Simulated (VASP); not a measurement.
# ZrGa2S2 (P6/mmm) in VASP: a series of runs

Runs on ZrGa2S2. Level: PBE. Tasks: relaxation of cell and atoms, single point.

All numbers are computed with VASP 6.6.1; they aren't measurements. Logs are shortened: lines on timing, memory, paths and dates and some standing lists are left out, and cuts for length are marked.

## 1. The cell of the first run

The structure is hexagonal, space group P6/mmm (No. 191). The conventional cell has a = 5.146 Å, b = 5.146 Å, c = 4.769 Å, α = 90.00°, β = 90.00°, γ = 120.00°. Within 3.9 Å of Zr (site symmetry 6/mmm) lie 6 S at 2.97 Å and 12 Ga at 3.81 Å. Ga (site symmetry -6m2) has 2 S at 2.38 Å and 3 Ga at 2.97 Å within 3.2 Å. Within 3.2 Å of S (site symmetry -6m2) lie 2 Ga at 2.38 Å and 3 S at 2.97 Å and 3 Zr at 2.97 Å.

The cell was generated, and may not be a known phase.

## 2. Relaxation of cell and atoms, PBE

INCAR

```
SYSTEM = ZrGa2S2
ALGO = Normal ; EDIFF = 1E-6
EDIFFG = -0.04 ; ENCUT = 600
GGA = PE ; IBRION = 2
ISIF = 3 ; ISMEAR = 0
LASPH = .TRUE. ; LCHARG = .FALSE.
LREAL = .FALSE. ; LWAVE = .FALSE.
NELM = 80 ; NSW = 90
PREC = Accurate ; SIGMA = 0.1
```

KPOINTS

```
k-points
0
G
  6 6 4
  0 0 0
```

POSCAR

```
ZrGa2S2
1.0
    5.1460900600      0.0000000000      0.0000000000
   -2.5730450300      4.4566447200      0.0000000000
    0.0000000000      0.0000000000      4.7694841300
Zr Ga S
1 2 2
Direct
    0.0000000000      0.0000000000      0.0000000000
    0.3333333300      0.6666666700      0.5000000000
    0.6666666700      0.3333333300      0.5000000000
    0.3333333300      0.6666666700      0.0000000000
    0.6666666700      0.3333333300      0.0000000000
```

Potentials or basis: VASP PAW PBE potentials, release 64 (Zr_sv, Ga_d, S).

Launch:

```bash
$ cat potpaw_PBE.64/Zr_sv/POTCAR potpaw_PBE.64/Ga_d/POTCAR potpaw_PBE.64/S/POTCAR > POTCAR
$ mpirun -np 1 vasp_std > vasp.out
```

OUTCAR:

```text
SYSTEM = ZrGa2S2
   EDIFF = 1E-6
   EDIFFG = -0.04
   ENCUT = 600
   GGA = PE
   IBRION = 2
   ISIF = 3
   ISMEAR = 0
   LASPH = .TRUE.
   LREAL = .FALSE.
   NELM = 80
   NSW = 90
   PREC = Accurate

 ion  position               nearest neighbor table
   1  0.000  0.000  0.000-   4 2.97   5 2.97   4 2.97   5 2.97   5 2.97   4 2.97
   2  0.333  0.667  0.500-   4 2.38   4 2.38
   3  0.667  0.333  0.500-   5 2.38   5 2.38
   4  0.333  0.667  0.000-   2 2.38   2 2.38   1 2.97   1 2.97   1 2.97
   5  0.667  0.333  0.000-   3 2.38   3 2.38   1 2.97   1 2.97   1 2.97

  LATTYP: Found a hexagonal cell.
 ALAT       =     5.1460900600
 C/A-ratio  =     0.9268170736

  Lattice vectors:

 A1 = (   5.1460900600,   0.0000000000,   0.0000000000)
 A2 = (  -2.5730450300,   4.4566447200,   0.0000000000)
 A3 = (   0.0000000000,   0.0000000000,   4.7694841300)

Analysis of symmetry for initial positions (statically):
=====================================================================
 Subroutine PRICEL returns:
 Original cell was already a primitive cell.

 Routine SETGRP: Setting up the symmetry group for a
 hexagonal supercell.

 Subroutine GETGRP returns: Found 24 space group operations
 (whereof 24 operations were pure point group operations)
 out of a pool of 24 trial point group operations.

The static configuration has the point symmetry D_6h.

Analysis of symmetry for dynamics (positions and initial velocities):
=====================================================================
 Subroutine PRICEL returns:
 Original cell was already a primitive cell.

 Routine SETGRP: Setting up the symmetry group for a
 hexagonal supercell.

 Subroutine GETGRP returns: Found 24 space group operations
 (whereof 24 operations were pure point group operations)
 out of a pool of 24 trial point group operations.

The dynamic configuration has the point symmetry D_6h.

 Subroutine INISYM returns: Found 24 space group operations
 (whereof 24 operations are pure point group operations),
 and found     1 'primitive' translations

----------------------------------------------------------------------------------------

                                     Primitive cell

  volume of cell :     109.3848

  direct lattice vectors                    reciprocal lattice vectors
[... 75 lines left out ...]
   dimension x,y,z NGXF=    84 NGYF=   84 NGZF=   80
   ions per type =               1   2   2
   NGX,Y,Z   is equivalent  to a cutoff of  13.57, 13.57, 13.94 a.u.
   NGXF,Y,Z  is equivalent  to a cutoff of  27.14, 27.14, 27.88 a.u.
 SYSTEM =  ZrGa2S2
   PREC   = accura    normal or accurate (medium, high low for compatibility)
   ISTART =      0    job   : 0-new  1-cont  2-samecut
   ICHARG =      2    charge: 1-file 2-atom 10-const
   ISPIN  =      1    spin polarized calculation?
   LNONCOLLINEAR =      F non collinear calculations
   LSORBIT =      F    spin-orbit coupling
   LASPH  =      T    aspherical Exc in radial PAW
   ENCUT  =  600.0 eV  44.10 Ry    6.64 a.u.  10.28 10.28  9.53*2*pi/ulx,y,z
   NELM   =     80;   NELMIN=  2; NELMDL= -5     # of ELM steps
   EDIFF  = 0.1E-05   stopping-criterion for ELM
   LREAL  =      F    real-space projection
   EDIFFG = -.4E-01   stopping-criterion for IOM
   NSW    =     90    number of steps for IOM
   IBRION =      2    ionic relax: 0-MD 1-quasi-New 2-CG
   NFREE  =      1    steps in history (QN), initial steepest desc. (CG)
   ISIF   =      3    stress and relaxation
   ISYM   =      2    0-nonsym 1-usesym 2-fastsym
   POTIM  = 0.5000    time-step for ionic-motion
   TEBEG  =    0.0;   TEEND  =   0.0 temperature during run
   PSTRESS=    0.0 pullay stress
   NELECT =      50.0000    total number of electrons
   NUPDOWN=      -1.0000    fix difference up-down
   EMIN   =  10.00;   EMAX   =-10.00  energy-range for DOS
   EFERMI =   0.00;   METHOD = LEGACY
   ISMEAR =     0;   SIGMA  =   0.10  broadening in eV -4-tet -1-fermi 0-gaus
   EFERMI_NEDOS =   21; number of points for ismear=-14 and -15
   IALGO  =     38    algorithm
   IMIX   =      4    mixing-type and parameters
     AMIX     =   0.40;   BMIX     =  1.00
     AMIX_MAG =   1.60;   BMIX_MAG =  1.00
  volume/ion in A,a.u.               =      21.88       147.63
  Fermi-wavevector in a.u.,A,eV,Ry     =   1.261089  2.383114 21.637980  1.590347
  Thomas-Fermi vector in A             =   2.394566
   LORBIT       =      0    0 simple, 1 ext, 2 COOP (PROOUT), +10 PAW based schemes
   GGA     = PE    functional components
   LHFCALC =     F    Hartree Fock is set to
   AEXX    =    0.0000 exact exchange contribution
   IVDW    =     0    specifies the selected vdW correction
   LEPSILON=     F    determine dielectric tensor
   LRPA    =     F    only Hartree local field effects (RPA)
 conjugate gradient relaxation of ions
 non-spin polarized calculation
 Gauss-broadening in eV      SIGMA  =   0.10
  energy-cutoff  :      600.00
  volume of cell :      109.38
 maximum number of plane-waves:      3684
 NGX is ok and might be reduce to    42

--------------------------------------- Ionic step        1  -------------------------------------------

 number of electron      50.0000010 magnetization

 Free energy of the ion-electron system (eV)
  ---------------------------------------------------
  ext. energy  EPLUGINS =         0.00000000
  ---------------------------------------------------
  free energy    TOTEN  =       -23.35737813 eV

  energy without entropy =      -23.33775956  energy(sigma->0) =      -23.34756884

------------------------ aborting loop because EDIFF is reached ----------------------------------------

  FORCE on cell =-STRESS in cart. coord.  units (eV):
  Direction    XX          YY          ZZ          XY          YZ          ZX
  --------------------------------------------------------------------------------------
  -------------------------------------------------------------------------------------
  Total       -7.9729916     -7.9729916      2.3906818     -0.0000000      0.0000000     -0.0000000
  in kB     -116.7817779   -116.7817778     35.0167276     -0.0000000      0.0000000     -0.0000000
  external PRESSURE =     -66.1822760 kB  Pullay stress =       0.0000000 kB
[... 260 lines left out ...]
--------------------------------------- Ionic step        8  -------------------------------------------

 number of electron      49.9999998 magnetization

 Free energy of the ion-electron system (eV)
  ---------------------------------------------------
  ext. energy  EPLUGINS =         0.00000000
  ---------------------------------------------------
  free energy    TOTEN  =       -24.41629626 eV

  energy without entropy =      -24.40834255  energy(sigma->0) =      -24.41231941

 E-fermi :   6.5321     XC(G=0): -10.5104

 val. band max:        6.5077792764   @ k =   0.3333   0.0000   0.0000
 cond. band min:       6.5454624096   @ k =   0.5000   0.0000   0.0000
 fundamental gap:      0.0376831332
 Fermi energy:         6.5321461082

 k-point     1 :       0.0000    0.0000    0.0000
  band No.  band energies     occupation
      1     -43.4789      2.00000
      2     -21.7094      2.00000
      3     -21.3571      2.00000
      4     -21.3571      2.00000
      5      -8.7860      2.00000
      6      -8.2497      2.00000
[... 714 lines left out ...]
  FREE ENERGIE OF THE ION-ELECTRON SYSTEM (eV)
  ---------------------------------------------------
  free  energy   TOTEN  =       -24.4162962639 eV

  energy  without entropy=      -24.4083425519  energy(sigma->0) =      -24.41231941

 reached required accuracy - stopping structural energy minimisation
```

It took 4.5 min on 1 thread of Intel Xeon 6975P-C (Granite Rapids), shared host; peak memory 0.31 GiB.

Results:

* Free energy: -24.4163 eV
* Relaxed volume: 19.96 Å³/atom
* Relaxed cell: a = 4.665 Å, b = 4.665 Å, c = 5.296 Å, α = 90.00°, β = 90.00°, γ = 120.00°
* Space group after relaxing (to 0.1 Å): P6/mmm (No. 191)
* Energy gained by relaxing: 211.8 meV/atom
* Ionic steps: 8
* Pressure after relaxing: 0.0 GPa
* Band gap on the k mesh: zero (bands 25 and 26 overlap by 1.40 eV)

Step by step:
```
step  energy change (eV)  largest force (eV/Å)  pressure (GPa)  volume (Å³)
   1              0.0000                0.0000           -6.62       109.38
   2             -0.8289                0.0000            1.29        95.35
   3             -0.8514                0.0000            5.91        91.30
   4             -0.8649                0.0000            3.83        92.91
   5             -1.0356                0.0000            2.34        96.43
   6             -1.0397                0.0000            2.20        97.28
   7             -1.0495                0.0000           -1.41       101.66
   8             -1.0589                0.0000            0.04        99.82
```

Final structure:
```xyz
5
Lattice="4.6653 0.0000 0.0000 -2.3326 4.0403 0.0000 0.0000 0.0000 5.2957" Properties=species:S:1:pos:R:3 pbc="T T T"
Zr    0.0000    0.0000    0.0000
Ga    0.0000    2.6935    2.6478
Ga    2.3326    1.3468    2.6478
S     0.0000    2.6935    0.0000
S     2.3326    1.3468    0.0000
```

Levels at points of the mesh, in eV from the Fermi level:
```tsv
k point	band 23	band 24	band 25	band 26	band 27	band 28
(0.00, 0.00, 0.00)	-1.38	0.13	0.46	0.46	0.94	1.00
(0.50, 0.00, 0.00)	-2.14	-0.86	-0.23	-0.15	0.01	1.59
(0.00, 0.00, 0.50)	-1.22	-0.84	-0.04	-0.04	0.10	0.10
(0.50, 0.00, 0.50)	-1.18	-1.08	-0.81	0.43	1.54	1.64
```

## 3. Single point, PBE, collinear spin

This run uses another cell than the first one, of 19.92 Å³/atom.

INCAR

```
  ALGO = Normal
  EDIFF = 1E-6
  ENCUT = 520
  GGA = PE
  ISIF = 2
  ISMEAR = 0
  ISPIN = 2
  LASPH = T
  LCHARG = F
  LMAXMIX = 4
  LORBIT = 11
  LREAL = F
  LWAVE = F
  MAGMOM = 1 0 0 0 0
  NBANDS = 37
  NELM = 150
  PREC = Accurate
  SIGMA = 0.1
```

KPOINTS

```
k-points
0
Gamma
  6 6 4
```

POSCAR

```
ZrGa2S2
1.0
    4.6632252349      0.0000000000      0.0000000000
   -2.3316126174      4.0384715170      0.0000000000
    0.0000000000      0.0000000000      5.2894639647
Zr Ga S
1 2 2
Direct
    0.0000000000      0.0000000000      0.0000000000
    0.3333333333      0.6666666667      0.5000000000
    0.6666666667      0.3333333333      0.5000000000
    0.3333333333      0.6666666667      0.0000000000
    0.6666666667      0.3333333333      0.0000000000
```

Potentials or basis: VASP PAW PBE potentials, release 64 (Zr_sv, Ga_d, S).

Launch:

```bash
$ cat potpaw_PBE.64/Zr_sv/POTCAR potpaw_PBE.64/Ga_d/POTCAR potpaw_PBE.64/S/POTCAR > POTCAR
$ mpirun -np 1 vasp_std > vasp.out
```

OUTCAR:

```text
EDIFF = 1E-6
   ENCUT = 520
   GGA = PE
   ISIF = 2
   ISMEAR = 0
   ISPIN = 2
   LASPH = T
   LORBIT = 11
   LREAL = F
   NELM = 150
   PREC = Accurate

 ion  position               nearest neighbor table
   1  0.000  0.000  0.000-   4 2.69   5 2.69   4 2.69   5 2.69   5 2.69   4 2.69
   2  0.333  0.667  0.500-   4 2.64   4 2.64   3 2.69   3 2.69   3 2.69
   3  0.667  0.333  0.500-   5 2.64   5 2.64   2 2.69   2 2.69   2 2.69
   4  0.333  0.667  0.000-   2 2.64   2 2.64   1 2.69   5 2.69   5 2.69   1 2.69   1 2.69   5 2.69

   5  0.667  0.333  0.000-   3 2.64   3 2.64   1 2.69   4 2.69   4 2.69   1 2.69   1 2.69   4 2.69

  LATTYP: Found a hexagonal cell.
[... 1910 lines left out ...]

 POSITION                                       TOTAL-FORCE (eV/Angst)
 -----------------------------------------------------------------------------------
      0.00000      0.00000      0.00000         0.000000      0.000000      0.000000
     -0.00000      2.69231      2.64473        -0.000000      0.000000      0.000000
      2.33161      1.34616      2.64473         0.000000     -0.000000      0.000000
     -0.00000      2.69231      0.00000         0.000000      0.000000      0.000000
      2.33161      1.34616      0.00000         0.000000      0.000000     -0.000000
 -----------------------------------------------------------------------------------
    total drift:                                0.000000      0.000000     -0.000000

  FREE ENERGIE OF THE ION-ELECTRON SYSTEM (eV)
  ---------------------------------------------------
  free  energy   TOTEN  =       -24.4155097519 eV

  energy  without entropy=      -24.4074704584  energy(sigma->0) =      -24.41149011

 total charge

# of ion       s       p       d       tot
------------------------------------------
    1        2.134   5.972   1.489   9.596
    2        0.974   0.582   9.959  11.515
    3        0.974   0.582   9.959  11.515
    4        1.365   2.345   0.000   3.710
    5        1.365   2.345   0.000   3.710
--------------------------------------------------
tot          6.811  11.827  21.407  40.045

 magnetization (x)

# of ion       s       p       d       tot
------------------------------------------
    1        0.000   0.000   0.001   0.001
    2        0.000  -0.000   0.000  -0.000
    3        0.000  -0.000   0.000  -0.000
    4        0.000  -0.000   0.000  -0.000
    5        0.000  -0.000   0.000  -0.000
--------------------------------------------------
tot          0.000  -0.000   0.001   0.000
```

Wall time 81 s (1 thread of Intel Xeon 6975P-C (Granite Rapids), shared host); peak memory 0.32 GiB.

Results:

- Free energy: -24.4155 eV
- Pressure: 0.1 GPa
- Band gap on the k mesh: zero (filled and empty bands overlap)
- Net moment: 0.00 μB per cell
- Valence electrons inside the program's atomic spheres: Zr 9.60; Ga 11.52; S 3.71

The gap in the log of VASP goes by the Fermi energy; the results here count the filled bands.